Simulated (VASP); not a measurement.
Al2O3, 5 atoms in the cell. Symmetry: R3m, No. 160, trigonal system. The conventional cell has a = 3.026 Å, b = 3.026 Å, c = 17.443 Å, α = 90.00°, β = 90.00°, γ = 120.00°. Within 2.6 Å of Al (site symmetry 3m) lie 6 O at 1.98 to 2.00 Å. Within 2.3 Å of Al (site symmetry 3m) lie 5 O at 1.75 to 1.98 Å. Within 2.3 Å of O (site symmetry 3m) lie 3 Al at 1.75 Å. Within 2.7 Å of O (site symmetry 3m) lie 4 Al at 1.94 to 2.00 Å and 6 O at 2.58 to 2.63 Å. Within 2.7 Å of O (site symmetry 3m) lie 4 Al at 1.98 Å and 6 O at 2.58 to 2.62 Å. 

- Program: VASP 6.6.1
- Task: single point
- Functional: LDA
- Potentials or basis: VASP PAW LDA potentials, release 64 (Al, O)
- Cutoff: 600 eV
- k mesh: 7 × 7 × 7
- Occupations: gaussian, width 0.01 eV
- Spin: no spin polarisation
- Dipole correction: no
- Further INCAR settings: ALGO = Normal; EDIFF = 1e-06; NBANDS = 20

Potentials or basis: VASP PAW LDA potentials, release 64 (Al, O).

Launch:

```console
$ cat potpaw_LDA.64/Al/POTCAR potpaw_LDA.64/O/POTCAR > POTCAR
$ mpirun -np 1 vasp_std > vasp.out
```

Hardware: 1 thread of Intel Xeon 8259CL, with other jobs on the host.

Question: Estimate the wall time of this run.

Answer: Wall time 4.6 min on 1 thread of Intel Xeon 8259CL, on a shared host, peak memory 0.28 GiB. Counts: scf iterations 13, k points 44.
